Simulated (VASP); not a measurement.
## LaN: single point with LDA

The system is LaN.

```
La N
1.0
     0.00000    2.80238    2.80238
     2.80238    0.00000    2.80238
     2.80238    2.80238    0.00000
La N
1 1
Direct
  0.00000 0.00000 0.00000
  0.25000 0.25000 0.25000
```

* Program: VASP 6.6.1
* Task: single point
* Functional: LDA
* Potentials or basis: VASP PAW LDA potentials, release 64 (La, N)
* Cutoff: 600 eV
* k mesh: 2 × 2 × 2
* Occupations: gaussian, width 0.01 eV
* Spin: no spin polarisation

The pressure is -1.0 GPa and the band gap on the k mesh is 0.88 eV (least direct gap 1.98 eV).

Levels at points of the mesh, in eV from the valence-band top:
| k point | band 5 | band 6 | band 7 | band 8 | band 9 | band 10 | band 11 | band 12 |
| --- | --- | --- | --- | --- | --- | --- | --- | --- |
| (0.00, 0.00, 0.00) | -11.32 | -1.99 | -1.99 | -1.99 | 0.88 | 3.57 | 3.57 | 3.57 |
| (0.50, 0.00, 0.00) | -10.21 | -1.40 | -1.40 | -0.66 | 2.31 | 3.43 | 3.49 | 3.49 |
| (0.50, 0.50, 0.00) | -9.83 | -2.63 | 0.00 | 0.00 | 1.98 | 3.12 | 3.68 | 3.87 |

Wall time 5.9 s on 1 thread of Intel(R) Xeon(R) Platinum 8259CL CPU @ 2.50GHz (Skylake/Cascade Lake) (shared host), peak memory 0.16 GiB.

Caveat: the k points lie up to 0.97 Å⁻¹ apart, too coarse for converged energies, forces and pressures; the structure was generated, so it needn't be the stable form of LaN; spin-orbit coupling is left out, which moves the levels of the heavy elements. A k mesh can miss the band edges.
